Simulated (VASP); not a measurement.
A run of VASP 6.6.1:

File INCAR:

```
SYSTEM = Al3Ru4
PREC     = Accurate       ! precision mode
ENCUT    = 500            ! plane-wave cutoff, eV
EDIFF    = 1E-6           ! SCF threshold, eV
ISMEAR   = 0              ! smearing method
SIGMA    = 0.2            ! smearing width, eV
LREAL    = .FALSE.        ! projectors in reciprocal space
LASPH    = .TRUE.         ! aspherical terms in the spheres
NELM     = 120            ! most SCF steps
ALGO     = Normal         ! electronic algorithm
ISIF     = 2              ! what is computed and relaxed
LWAVE    = .FALSE.        ! write WAVECAR
LCHARG   = .FALSE.        ! write CHGCAR
GGA      = PE             ! functional
NBANDS   = 42             ! bands
GGA_COMPAT= .FALSE.
```

KPOINTS

```
regular mesh
0
G
  4 4 3
  0 0 0
```

File POSCAR:

```
Al3Ru4
1.0
    5.1117545697      0.0000000000      0.0000000000
   -2.5558772849      4.4269093153      0.0000000000
    0.0000000000      0.0000000000      4.5498416570
Al Ru
3 4
Direct
    0.5000000000      0.0000000000      0.0000000000
    0.0000000000      0.5000000000      0.0000000000
    0.5000000000      0.5000000000      0.0000000000
    0.3333333333      0.6666666667      0.5000000000
    0.6666666667      0.3333333333      0.5000000000
    0.0000000000      0.0000000000      0.0000000000
    0.0000000000      0.0000000000      0.5000000000
```

Potentials or basis: VASP PAW PBE potentials, release 64 (Al, Ru_pv).

Launch:

```console
$ cat potpaw_PBE.64/Al/POTCAR potpaw_PBE.64/Ru_pv/POTCAR > POTCAR
$ mpirun -np 1 vasp_std > vasp.out
```

Hardware: 1 thread of Intel(R) Xeon(R) Processor (Emerald Rapids) (shared host).

**Question.** Estimate the wall time of this run.

**Answer.** It took 70 s on 1 thread of Intel(R) Xeon(R) Processor (Emerald Rapids), on a shared host, peak memory 0.23 GiB. Counts: scf iterations 15, k points 8.
